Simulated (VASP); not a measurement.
Write the native input for VASP 6.6.1 that does the following.

```
Task                    : single point
Functional              : PBE
Potentials or basis     : VASP PAW PBE potentials, release 64 (Ca_sv, In_d, H)
Cutoff                  : 400 eV
k mesh                  : 12 × 12 × 6
Occupations             : gaussian, width 0.1 eV
Spin                    : no spin polarisation
Dipole correction       : no
k mesh for the DOS      : 18 × 18 × 9
Occupations for the DOS : tetrahedron
Further INCAR settings  : ALGO = Normal; EDIFF = 1e-06
```

Crystal: CaInH3.

```
CELL_PARAMETERS angstrom
4.80934 0.00000 0.00000
-2.40467 4.16501 0.00000
0.00000 0.00000 7.01045
ATOMIC_POSITIONS crystal
Ca 0.33333 0.66667 0.75000
Ca 0.66667 0.33333 0.25000
In 0.00000 0.00000 0.00000
In 0.00000 0.00000 0.50000
H 0.83857 0.67715 0.75000
H 0.32285 0.16143 0.75000
H 0.83857 0.16143 0.75000
H 0.16143 0.32285 0.25000
H 0.67715 0.83857 0.25000
H 0.16143 0.83857 0.25000
```

These files were run (other wordings do the same):

POSCAR

```
CaInH3
1.0
    4.8093408089      0.0000000000      0.0000000000
   -2.4046704045      4.1650113160      0.0000000000
    0.0000000000      0.0000000000      7.0104520034
Ca In H
2 2 6
Direct
    0.3333333333      0.6666666667      0.7500000000
    0.6666666667      0.3333333333      0.2500000000
    0.0000000000      0.0000000000      0.0000000000
    0.0000000000      0.0000000000      0.5000000000
    0.8385730296      0.6771460593      0.7500000000
    0.3228539407      0.1614269704      0.7500000000
    0.8385730296      0.1614269704      0.7500000000
    0.1614269704      0.3228539407      0.2500000000
    0.6771460593      0.8385730296      0.2500000000
    0.1614269704      0.8385730296      0.2500000000
```

INCAR.step1

```
SYSTEM = CaInH3
ALGO     = Normal         ! electronic algorithm
EDIFF    = 1E-6           ! SCF threshold, eV
ENCUT    = 400            ! plane-wave cutoff, eV
GGA      = PE             ! functional
GGA_COMPAT= .FALSE.      
ISIF     = 2              ! what is computed and relaxed
ISMEAR   = 0              ! smearing method
LASPH    = .TRUE.         ! aspherical terms in the spheres
LCHARG   = .TRUE.         ! write CHGCAR
LORBIT   = 11             ! projections on sites
LREAL    = .FALSE.        ! projectors in reciprocal space
LWAVE    = .FALSE.        ! write WAVECAR
NBANDS   = 37             ! bands
NEDOS    = 2001           ! points of the DOS
NELM     = 120            ! most SCF steps
PREC     = Accurate       ! precision mode
SIGMA    = 0.1            ! smearing width, eV
```

KPOINTS.step1

```
k-points
0
G
  12 12 6
  0 0 0
```

INCAR.step2

```
SYSTEM = CaInH3
ALGO     = Normal         ! electronic algorithm
EDIFF    = 1E-6           ! SCF threshold, eV
ENCUT    = 400            ! plane-wave cutoff, eV
GGA      = PE             ! functional
GGA_COMPAT= .FALSE.      
ICHARG   = 11             ! starting density
ISIF     = 2              ! what is computed and relaxed
ISMEAR   = -5             ! smearing method
LASPH    = .TRUE.         ! aspherical terms in the spheres
LCHARG   = .FALSE.        ! write CHGCAR
LORBIT   = 11             ! projections on sites
LREAL    = .FALSE.        ! projectors in reciprocal space
LWAVE    = .FALSE.        ! write WAVECAR
NEDOS    = 1001           ! points of the DOS
NELM     = 120            ! most SCF steps
PREC     = Accurate       ! precision mode
SIGMA    = 0.1            ! smearing width, eV
```

KPOINTS.step2

```
k-points
0
G
  18 18 9
  0 0 0
```

Potentials or basis: VASP PAW PBE potentials, release 64 (Ca_sv, In_d, H).

Launch:

```console
$ cat potpaw_PBE.64/Ca_sv/POTCAR potpaw_PBE.64/In_d/POTCAR potpaw_PBE.64/H/POTCAR > POTCAR
$ cp INCAR.step1 INCAR
$ cp KPOINTS.step1 KPOINTS
$ mpirun -np 1 vasp_std > vasp.out
$ cp INCAR.step2 INCAR
$ cp KPOINTS.step2 KPOINTS
$ mpirun -np 1 vasp_std > vasp.out
```

Results of the run:

| Quantity | Value |
| --- | --- |
| Valence electrons inside the program's atomic spheres | Ca 8.15; In 11.43; H 0.50 |

Wall time 13 min on 1 thread of Intel(R) Xeon(R) 6975P-C (Granite Rapids) (shared host), peak memory 0.58 GiB.
